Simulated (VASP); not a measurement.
# MnZn (Pm-3m) in VASP: notebook

Runs on MnZn. Level: LDA. Tasks: vibrations by perturbation theory.

Program: VASP 6.6.1. These are calculated values, not measurements. Logs are shortened: lines on timing, memory, paths and dates and some standing lists are left out, and cuts for length are marked.

## (1) The cell of the first run

It takes space group Pm-3m (No. 221, cubic). Conventional cell: a = 2.893 Å, b = 2.893 Å, c = 2.893 Å, α = 90.00°, β = 90.00°, γ = 90.00°. Mn (site symmetry m-3m) has 8 Zn at 2.51 Å and 6 Mn at 2.89 Å within 3.3 Å. Zn (site symmetry m-3m) has 8 Mn at 2.51 Å and 6 Zn at 2.89 Å within 3.3 Å.

## (2) Vibrations by perturbation theory, LDA, collinear spin, ferromagnetic start

File INCAR:

```
SYSTEM = MnZn
PREC = Accurate ; ENCUT = 500
EDIFF = 1E-8 ; ISMEAR = 0
SIGMA = 0.2 ; LREAL = .FALSE.
LASPH = .TRUE. ; NELM = 200
ALGO = Normal ; ISIF = 2
LWAVE = .FALSE. ; LCHARG = .FALSE.
ISPIN = 2 ; MAGMOM = 2.83 0
LORBIT = 11 ; LMAXMIX = 4
NBANDS = 24 ; IBRION = 8
NSW = 1 ; GGA_COMPAT = .FALSE.
```

File KPOINTS:

```
regular mesh
0
G
  14 14 14
  0 0 0
```

File POSCAR:

```
MnZn
1.0
    2.8928040706      0.0000000000      0.0000000000
    0.0000000000      2.8928040706      0.0000000000
    0.0000000000      0.0000000000      2.8928040706
Mn Zn
1 1
Direct
    0.0000000000      0.0000000000      0.0000000000
    0.5000000000      0.5000000000      0.5000000000
```

Potentials or basis: VASP PAW LDA potentials, release 64 (Mn_pv, Zn).

The run is started by

```bash
cat potpaw_LDA.64/Mn_pv/POTCAR potpaw_LDA.64/Zn/POTCAR > POTCAR
mpirun -np 1 vasp_std > vasp.out
```

OUTCAR:

```text
SYSTEM = MnZn
   PREC = Accurate
   ENCUT = 500
   EDIFF = 1E-8
   ISMEAR = 0
   LREAL = .FALSE.
   LASPH = .TRUE.
   NELM = 200
   ISIF = 2
   ISPIN = 2
   LORBIT = 11
   IBRION = 8
   NSW = 1

 ion  position               nearest neighbor table
   1  0.000  0.000  0.000-   2 2.51   2 2.51   2 2.51   2 2.51   2 2.51   2 2.51   2 2.51   2 2.51

   2  0.500  0.500  0.500-   1 2.51   1 2.51   1 2.51   1 2.51   1 2.51   1 2.51   1 2.51   1 2.51

  LATTYP: Found a simple cubic cell.
 ALAT       =     2.8928040706

  Lattice vectors:

 A1 = (   2.8928040706,   0.0000000000,   0.0000000000)
 A2 = (   0.0000000000,   2.8928040706,   0.0000000000)
 A3 = (   0.0000000000,   0.0000000000,   2.8928040706)

Analysis of symmetry for initial positions (statically):
=====================================================================
 Subroutine PRICEL returns:
 Original cell was already a primitive cell.

 Routine SETGRP: Setting up the symmetry group for a
 simple cubic supercell.

 Subroutine GETGRP returns: Found 48 space group operations
 (whereof 48 operations were pure point group operations)
 out of a pool of 48 trial point group operations.

The static configuration has the point symmetry O_h .

Analysis of symmetry for dynamics (positions and initial velocities):
=====================================================================
 Subroutine PRICEL returns:
 Original cell was already a primitive cell.

 Routine SETGRP: Setting up the symmetry group for a
 simple cubic supercell.

 Subroutine GETGRP returns: Found 48 space group operations
 (whereof 48 operations were pure point group operations)
 out of a pool of 48 trial point group operations.

The dynamic configuration has the point symmetry O_h .

Analysis of structural, dynamic, and magnetic symmetry:
=====================================================================
 Subroutine PRICEL returns:
 Original cell was already a primitive cell.

 Routine SETGRP: Setting up the symmetry group for a
 simple cubic supercell.

 Subroutine GETGRP returns: Found 48 space group operations
 (whereof 48 operations were pure point group operations)
 out of a pool of 48 trial point group operations.

The overall configuration has the point symmetry O_h .

 Subroutine INISYM returns: Found 48 space group operations
 (whereof 48 operations are pure point group operations),
 and found     1 'primitive' translations

----------------------------------------------------------------------------------------

                                     Primitive cell

  volume of cell :      24.2079

  direct lattice vectors                    reciprocal lattice vectors
     2.892804071  0.000000000  0.000000000     0.345685354  0.000000000  0.000000000
     0.000000000  2.892804071  0.000000000     0.000000000  0.345685354  0.000000000
     0.000000000  0.000000000  2.892804071     0.000000000  0.000000000  0.345685354

  length of vectors
     2.892804071  2.892804071  2.892804071     0.345685354  0.345685354  0.345685354

  position of ions in fractional coordinates (direct lattice)
     0.000000000  0.000000000  0.000000000
     0.500000000  0.500000000  0.500000000

  ion indices of the primitive-cell ions
   primitive index   ion index
                 1           1
                 2           2

----------------------------------------------------------------------------------------

 KPOINTS: regular mesh

[... 112 lines left out ...]
  ext. energy  EPLUGINS =         0.00000000
  ---------------------------------------------------
  free energy    TOTEN  =       -11.57705790 eV

  energy without entropy =      -11.55025682  energy(sigma->0) =      -11.56365736

 E-fermi :   6.4656     XC(G=0): -13.3744

 val. band max:        6.4566187742   @ k =   0.5000   0.5000   0.5000
 cond. band min:       6.4687840844   @ k =   0.5000   0.4286   0.1429
 fundamental gap:      0.0121653102
 Fermi energy:         6.4655689589

 spin component 1

 k-point     1 :       0.0000    0.0000    0.0000
  band No.  band energies     occupation
      1     -41.9497      1.00000
      2     -41.9497      1.00000
      3     -41.9497      1.00000
      4      -3.6366      1.00000
      5      -1.4196      1.00000
      6      -1.4196      1.00000
[... 637 lines left out ...]
     23      29.4165      0.00000
     24      30.5506      0.00000

 [... further k-points ...]

 spin component 2

 k-point     1 :       0.0000    0.0000    0.0000
  band No.  band energies     occupation
      1     -39.4388      1.00000
      2     -39.4388      1.00000
      3     -39.4388      1.00000
      4      -3.3719      1.00000
      5      -1.3593      1.00000
      6      -1.3593      1.00000
[... 640 lines left out ...]
 [... further k-points ...]

------------------------ aborting loop because EDIFF is reached ----------------------------------------

  FORCE on cell =-STRESS in cart. coord.  units (eV):
  Direction    XX          YY          ZZ          XY          YZ          ZX
  --------------------------------------------------------------------------------------
  -------------------------------------------------------------------------------------
  Total        0.0438077      0.0438077      0.0438077     -0.0000000      0.0000000     -0.0000000
  in kB        2.8993701      2.8993701      2.8993701     -0.0000000      0.0000000     -0.0000000
  external PRESSURE =       2.8993701 kB  Pullay stress =       0.0000000 kB

 VOLUME and BASIS-vectors are now :
 -----------------------------------------------------------------------------
  energy-cutoff  :      500.00
  volume of cell :       24.21
      direct lattice vectors                 reciprocal lattice vectors
     2.892804071  0.000000000  0.000000000     0.345685354  0.000000000  0.000000000
     0.000000000  2.892804071  0.000000000     0.000000000  0.345685354  0.000000000
     0.000000000  0.000000000  2.892804071     0.000000000  0.000000000  0.345685354

 POSITION                                       TOTAL-FORCE (eV/Angst)
 -----------------------------------------------------------------------------------
      0.00000      0.00000      0.00000         0.000000      0.000000      0.000000
      1.44640      1.44640      1.44640         0.000000      0.000000      0.000000
 -----------------------------------------------------------------------------------
    total drift:                                0.000000      0.000000     -0.000000

  FREE ENERGIE OF THE ION-ELECTRON SYSTEM (eV)
  ---------------------------------------------------
  free  energy   TOTEN  =       -11.5770578951 eV

  energy  without entropy=      -11.5502568181  energy(sigma->0) =      -11.56365736

[... ionic steps 2 to 3 ...]

--------------------------------------- Ionic step        4  -------------------------------------------

------------------------ aborting loop because EDIFF is reached ----------------------------------------

[... ionic steps 5 to 6 ...]

--------------------------------------- Ionic step        7  -------------------------------------------

 Free energy of the ion-electron system (eV)
  ---------------------------------------------------
  ---------------------------------------------------
  free energy    TOTEN  =        -0.20673943 eV

  energy without entropy =       -0.20673944

------------------------ aborting loop because EDIFF is reached ----------------------------------------

 INTERNAL STRAIN TENSOR  FOR ION    2  DIRECTION 1   (eV/Angst):
 -----------------------------------------------------------------------------
     0.00969  0.00000  0.00000
     0.00000 -0.00406  0.00000
     0.00000  0.00000 -0.00406

 INTERNAL STRAIN TENSOR FOR ION    2 for displacements in x,y,z  (eV/Angst):
          X           Y           Z          XY          YZ          ZX
  --------------------------------------------------------------------------------
  x     0.00000     0.00000     0.00000     0.00000     0.00000     0.00000
  y     0.00000     0.00000     0.00000     0.00000     0.00000     0.00000
  z     0.00000     0.00000     0.00000     0.00000     0.00000     0.00000

 SECOND DERIVATIVES (NOT SYMMETRIZED)
 ------------------------------------
               1X          1Y          1Z          2X          2Y          2Z
  1X    -7.662666   -0.000000    0.000000    7.662666    0.000000   -0.000000
  1Y     0.000000   -7.662666    0.000000   -0.000000    7.662666   -0.000000
  1Z     0.000000    0.000000   -7.662666   -0.000000   -0.000000    7.662666
  2X     7.730356    0.000000    0.000000   -7.730356   -0.000000   -0.000000
  2Y     0.000000    7.730356    0.000000   -0.000000   -7.730356   -0.000000
  2Z    -0.000000    0.000000    7.730356    0.000000   -0.000000   -7.730356

 Eigenvectors and eigenvalues of the dynamical matrix
 ----------------------------------------------------

   1 f  =    7.936098 THz    49.863974 2PiTHz  264.719732 cm-1    32.821049 meV
             X         Y         Z           dx          dy          dz
      0.000000  0.000000  0.000000    -0.735696   -0.000000    0.000000
      1.446402  1.446402  1.446402     0.677312   -0.000000    0.000000
[... 21 lines left out ...]
   6 f/i=    0.017390 THz     0.109264 2PiTHz    0.580066 cm-1     0.071919 meV
             X         Y         Z           dx          dy          dz
      0.000000  0.000000  0.000000     0.000000    0.000000   -0.677312
      1.446402  1.446402  1.446402     0.000000    0.000000   -0.735696

--------------------------------------------------------------------------------------------------------

 ELASTIC MODULI CONTR FROM IONIC RELAXATION (kBar)
 Direction    XX          YY          ZZ          XY          YZ          ZX
 --------------------------------------------------------------------------------
 XX           0.0000      0.0000      0.0000      0.0000      0.0000      0.0000
 YY           0.0000      0.0000      0.0000      0.0000      0.0000      0.0000
 ZZ           0.0000      0.0000      0.0000      0.0000      0.0000      0.0000
 XY           0.0000      0.0000      0.0000      0.0000      0.0000      0.0000
 YZ           0.0000      0.0000      0.0000      0.0000      0.0000      0.0000
 ZX           0.0000      0.0000      0.0000      0.0000      0.0000      0.0000
 --------------------------------------------------------------------------------

 total charge

# of ion       s       p       d       tot
------------------------------------------
    1        0.311   6.286   5.160  11.757
    2        0.670   0.654   9.738  11.063
--------------------------------------------------
tot          0.982   6.941  14.898  22.821

 magnetization (x)

# of ion       s       p       d       tot
------------------------------------------
    1        0.007   0.005   2.561   2.573
    2       -0.031  -0.036   0.044  -0.024
--------------------------------------------------
tot         -0.025  -0.031   2.605   2.549
```

Wall time 27 min (1 thread of Oxide Virtual Turin-like, shared host); peak memory 0.58 GiB.

Results:

```
Net moment                                            : 2.61 μB per cell
Site moments                                          : Mn +2.57; Zn -0.02 μB
Valence electrons inside the program's atomic spheres : Mn 11.76; Zn 11.06
Highest phonon frequency at Γ                         : 265 cm⁻¹
```

Phonon frequencies in cm⁻¹ (negative: imaginary):
```tsv
q point	frequencies
(0.000, 0.000, 0.000)	-1 -1 -1 265 265 265
```

[end of part 1 of 2]
